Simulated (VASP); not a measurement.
Input of a VASP 6.6.1 run:

The input INCAR:

```
SYSTEM = Dy2B
PREC = Accurate
ENCUT = 500
EDIFF = 1E-6
ISMEAR = 0
SIGMA = 0.1
LREAL = .False.
LASPH = .True.
NELM = 200
ALGO = Normal
ISIF = 2
LWAVE = .False.
LCHARG = .False.
GGA = PE
NBANDS = 18
GGA_COMPAT = .False.
LMAXMIX = 6
```

File KPOINTS:

```
Automatic mesh
0
Gamma
  12 12 8
  0 0 0
```

File POSCAR:

```
Dy2B
1.0
    3.7178688648      0.0000000000      0.0000000000
   -1.8589344324      3.2197688849      0.0000000000
    0.0000000000      0.0000000000      6.3959673639
Dy B
2 1
Direct
    0.6666666667      0.3333333333      0.7802489481
    0.3333333333      0.6666666667      0.2197510519
    0.0000000000      0.0000000000      0.0000000000
```

Potentials or basis: VASP PAW PBE potentials, release 64 (Dy_3, B), 4f in core.

Run with:

```console
$ cat potpaw_PBE.64/Dy_3/POTCAR potpaw_PBE.64/B/POTCAR > POTCAR
$ mpirun -np 1 vasp_std > vasp.out
```

Task: Estimate the largest force.

Result: 0.061 eV/Å.

Task: What does it give for the pressure?

Result: 0.4 GPa.

Stress tensor (GPa, compression positive):
```
0.44 0.00 0.00
0.00 0.44 0.00
0.00 0.00 0.32
```

Caveat: spin-orbit coupling is left out, which moves the levels of the heavy elements; the 4f electrons are frozen in the core, so they carry no moment and show no levels. Spin polarisation is off, so any magnetic state and its effect on volume and gap are missing.

Timing: the PBE single point behind this (3 atoms in its input) took 2.5 min (wall time) on one MPI rank of Intel Xeon 8259CL. The host was shared with other jobs, which can slow a run.
